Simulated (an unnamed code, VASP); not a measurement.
Two plane-wave programs on MoSe2

Contents of INCAR:

```
PREC = Accurate
ENCUT = 400
EDIFF = 1E-6
ISMEAR = 0
SIGMA = 0.02
LREAL = False
LASPH = True
NELM = 120
ALGO = Normal
ISIF = 2
LWAVE = False
LCHARG = True
LDIPOL = True
IDIPOL = 3
DIPOL = 0.5 0.5 0.500
GGA = PE
IVDW = 12
LELF = True
LVHAR = True
LVACPOTAV = True
NBANDS = 20
GGA_COMPAT = False
NELMDL = -8
```

Contents of KPOINTS:

```
regular mesh
0
Gamma
  9 9 1
```

File POSCAR:

```
MoSe2
1.0
    3.3700000000      0.0000000000      0.0000000000
   -1.6850000000      2.9185056108      0.0000000000
    0.0000000000      0.0000000000     32.6832869434
Se Mo
2 1
Direct
    0.3333333333      0.6666666667      0.4487391438
    0.3333333333      0.6666666667      0.5512380144
    0.0000000000      0.0000000000      0.4999876484
```

Input for the unnamed code:

```yaml
crystal:
  lattice:
    - [3.37, 0.0, 0.0]
    - [-1.685, 2.9185056108, 0.0]
    - [0.0, 0.0, 32.6832869434]
  atoms:
    - { symbol: Se, position: [0.3333333333, 0.6666666667, 0.4487391438] }
    - { symbol: Mo, position: [0.0, 0.0, 0.4999876484] }
    - { symbol: Se, position: [0.3333333333, 0.6666666667, 0.5512380144] }
  periodic: [true, true, false]
basis:
  ecutwfc: 420
kpoints:
  mp_grid: { grid: [9, 9, 1] }
hamiltonian:
  xc: pbe
  pseudopotentials: { kind: paw, paw: { folder: soft_1 } }
  dispersion: d3bj
scf:
  occupations: { method: gaussian, width: 0.02 }
output:
  forces: true
  stress: true
  eigenvalues: true
  write_density: true
  write_potential: true
  elf: true
  volumetric_format: npy
```

Alike in both runs: task single point; functional PBE; dispersion D3(BJ); k mesh 9 × 9 × 1; occupations gaussian, width 0.02 eV; no spin polarisation.

|  | VASP | unnamed code |
| --- | --- | --- |
| version | VASP 6.6.1 | unnamed code |
| potentials or method | VASP PAW PBE potentials, release 64 (Se, Mo_sv), cutoff 400 eV | scalar-relativistic, plane waves, PAW |
| valence electrons in the cell | 26 | 46 |

|  | VASP | unnamed code | unnamed code less VASP |
| --- | --- | --- | --- |
| gap on the k mesh at the Fermi level (eV) | 1.33 | 1.33 | 0.000 |
| least direct gap on the mesh (eV) | 1.33 | 1.33 | 0.000 |
| rms of the force components (eV/Å) | 0.204 | 0.220 | +0.0165 |

VASP's potentials hold 26 valence electrons a cell and the unnamed code's 46, so a difference there can come from the potentials and not from the codes. The unnamed code's warnings: structure snapped to symmetry.

Time and hardware:

- unnamed code: 15 s of wall time on 2 threads of an Arm Neoverse N1, started by `dft run input.yaml --threads 2 --pin off --max-ram 6144MiB --backend cpu --events-out ev --progress --plain --runs-dir out`.

Each run was timed once on a host shared with other jobs, which can slow it. A time includes anything else that the run computed. The unnamed code was a development build. These times show the scale of the cost.
